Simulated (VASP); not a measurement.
Crystal: InGa2P3.

```
CELL_PARAMETERS angstrom
-0.03655 -4.03417 0.00254
7.95055 0.07311 0.00425
-1.96481 1.99338 8.26036
ATOMIC_POSITIONS crystal
In 0.99558 0.00270 0.00340
In 0.01805 0.50872 0.00085
Ga 0.67455 0.33858 0.34246
Ga 0.67385 0.82548 0.34992
Ga 0.34084 0.16963 0.65866
Ga 0.30396 0.66192 0.65960
P 0.89599 0.19823 0.82248
P 0.89438 0.70018 0.80916
P 0.26258 0.37267 0.49347
P 0.24642 0.87041 0.49803
P 0.59282 0.04179 0.17301
P 0.60098 0.55968 0.18896
```

* Program: VASP 6.6.1
* Task: relaxation of cell and atoms
* Functional: PBE
* Potentials or basis: VASP PAW PBE potentials, release 64 (In_d, Ga_d, P)
* Cutoff: 600 eV
* k mesh: 4 × 2 × 4
* Occupations: gaussian, width 0.1 eV
* Spin: no spin polarisation

At the start: pressure 2.5 GPa; volume 22.08 Å³/atom.

**Question.** How do energy, volume and symmetry change on relaxing?

**Answer.** Over 16 steps the energy falls by 44.6 meV/atom and the volume is 22.66 Å³/atom (+2.6 %); space group P1 (No. 1, to 0.1 Å) before, I-4m2 (No. 119, to 0.1 Å).

Step by step:
```tsv
step	energy change (eV)	largest force (eV/Å)	pressure (GPa)	volume (Å³)
1	0.0000	1.6728	2.51	264.99
2	-0.4356	0.4340	-1.55	278.49
3	-0.4359	0.4520	-1.48	278.13
4	-0.5107	0.1586	0.06	271.62
5	-0.5110	0.1668	0.18	271.18
6	-0.5202	0.1090	0.06	271.63
7	-0.5231	0.1040	-0.05	272.04
8	-0.5267	0.0795	-0.01	271.91
9	-0.5273	0.1014	0.02	271.84
10	-0.5305	0.0846	0.00	271.87
11	-0.5318	0.0760	0.00	271.91
12	-0.5319	0.0876	-0.01	271.92
13	-0.5343	0.0542	0.00	271.91
14	-0.5347	0.0509	0.00	271.90
15	-0.5348	0.0506	0.01	271.90
16	-0.5352	0.0210	-0.03	271.97
```

Final structure:
```yaml
crystal:
  lattice:
    - [-0.00041, -4.00941, 0.00057]
    - [8.01719, 0.00111, -0.00041]
    - [-2.00423, 2.00330, 8.46075]
  atoms:
    - { symbol: In, position: [0.99841, 0.99972, 0.99913] }
    - { symbol: In, position: [0.00357, 0.50046, 0.00094] }
    - { symbol: Ga, position: [0.67055, 0.33471, 0.34209] }
    - { symbol: Ga, position: [0.67079, 0.83618, 0.34185] }
    - { symbol: Ga, position: [0.33043, 0.16475, 0.65862] }
    - { symbol: Ga, position: [0.32634, 0.66433, 0.65766] }
    - { symbol: P, position: [0.90869, 0.20426, 0.81474] }
    - { symbol: P, position: [0.90491, 0.70303, 0.81415] }
    - { symbol: P, position: [0.24941, 0.37452, 0.49993] }
    - { symbol: P, position: [0.24979, 0.87544, 0.50001] }
    - { symbol: P, position: [0.59122, 0.04611, 0.18453] }
    - { symbol: P, position: [0.59589, 0.54649, 0.18634] }
```

Time and hardware: the PBE cell relaxation behind this (12 atoms in its input) took 93 min of wall time on one MPI rank of virtual AMD Turin. Command: `mpirun -np 1 vasp_std > vasp.out`. The host was shared with other jobs, which can slow a run.
